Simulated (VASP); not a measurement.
Ti4Ru:

```
Ti Ru
1.0
     4.29738    0.00000    0.00000
    -2.14869    3.72164    0.00000
     0.00000    0.00000    4.54091
Ti Ru
4 1
Direct
  0.50000 0.00000 0.50000
  0.00000 0.50000 0.50000
  0.50000 0.50000 0.50000
  0.00000 0.00000 0.00000
  0.00000 0.00000 0.50000
```

The cell was generated, and may not be a known phase.

```yaml
Program: VASP 6.6.1
Task: relaxation of cell and atoms
Functional: PBE
Potentials_or_basis: VASP PAW PBE potentials, release 64 (Ti_sv, Ru_pv)
Cutoff: 500 eV
k_mesh: 4 × 4 × 4
Occupations: gaussian, width 0.2 eV
Spin: no spin polarisation
```

At the start: pressure 96.9 GPa; volume 14.52 Å³/atom.

**Question.** Where does the relaxation end?

**Answer.** Over 8 steps the energy falls by 2044.8 meV/atom and the volume is 22.28 Å³/atom (+53.4 %); space group P6/mmm (No. 191, to 0.1 Å) before and after.

Step by step:
| step | energy change (eV) | largest force (eV/Å) | pressure (GPa) | volume (Å³) |
| --- | --- | --- | --- | --- |
| 1 | 0.0000 | 0.0000 | 96.91 | 72.62 |
| 2 | -1.3601 | 0.0000 | -21.99 | 204.32 |
| 3 | -9.8985 | 0.0000 | -6.61 | 122.79 |
| 4 | -10.0241 | 0.0000 | -4.09 | 118.26 |
| 5 | -10.0605 | 0.0000 | -1.47 | 114.38 |
| 6 | -10.0584 | 0.0000 | -2.16 | 115.34 |
| 7 | -10.2125 | 0.0000 | -0.67 | 112.35 |
| 8 | -10.2242 | 0.0000 | -0.03 | 111.41 |

Final structure:
```yaml
crystal:
  lattice:
    - [5.29994, 0.00000, 0.00000]
    - [-2.64997, 4.58989, 0.00000]
    - [0.00000, 0.00000, 4.57968]
  atoms:
    - { symbol: Ti, position: [0.50000, 0.00000, 0.50000] }
    - { symbol: Ti, position: [0.00000, 0.50000, 0.50000] }
    - { symbol: Ti, position: [0.50000, 0.50000, 0.50000] }
    - { symbol: Ti, position: [0.00000, 0.00000, 0.00000] }
    - { symbol: Ru, position: [0.00000, 0.00000, 0.50000] }
```

Caveat: the k points lie up to 0.34 Å⁻¹ apart in the final cell, too coarse for converged energies and pressures of a metal; the volume moved by over 15 % at a fixed basis, so the end points are rough.

The PBE cell relaxation behind this (5 atoms in its input) took 13 min of wall time on one MPI rank of Intel Xeon 8481C. Command: `mpirun -np 1 vasp_std > vasp.out`. The host was shared with other jobs, which can slow a run.
